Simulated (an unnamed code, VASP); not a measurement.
Two plane-wave programs on ZrS2

```xyz
3
Lattice="3.7100 0.0000 0.0000 -1.8550 3.2130 0.0000 0.0000 0.0000 32.0000" Properties=species:S:1:pos:R:3 pbc="T T T"
Zr    0.0000    0.0000   16.0000
S     0.0000    2.1420   17.5535
S     1.8550    1.0710   14.4465
```

Alike in both runs: task single point; functional PBE; dispersion D3(BJ); k mesh 9 × 9 × 1; occupations gaussian, width 0.02 eV; no spin polarisation.

|  | VASP | unnamed code |
| --- | --- | --- |
| version | VASP 6.6.1 | unnamed code |
| potentials or method | VASP PAW PBE potentials, release 64 (Zr_sv, S), cutoff 400 eV | scalar-relativistic, plane waves, PAW |
| valence electrons in the cell | 24 | 24 |

|  | VASP | unnamed code | unnamed code less VASP |
| --- | --- | --- | --- |
| gap on the k mesh at the Fermi level (eV) | 0.95 | 0.95 | +0.002 |
| least direct gap on the mesh (eV) | 1.63 | 1.62 | -0.004 |
| rms of the force components (eV/Å) | 0.587 | 0.590 | +0.0026 |

Atom by atom the forces differ by 0.003 eV/Å (rms over components).

Run times:

|  | VASP | unnamed code |
| --- | --- | --- |
| wall time | not given | 8.8 s |
| run on | 1 core | 1 thread |
| processor | Intel Xeon Platinum 8488C (Sapphire Rapids) | Intel Xeon Platinum 8259CL (Skylake/Cascade Lake) |
| launch command | `mpirun -np 1 vasp_std > vasp.out` | `dft run input.yaml --threads 1 --pin off --max-ram 3072MiB --backend cpu --events-out ev --progress --plain --runs-dir out` |

Each run was timed once on a host shared with other jobs, which can slow it. A run may also have computed things that aren't shown. The unnamed code was a development build. These times show the scale of the cost.
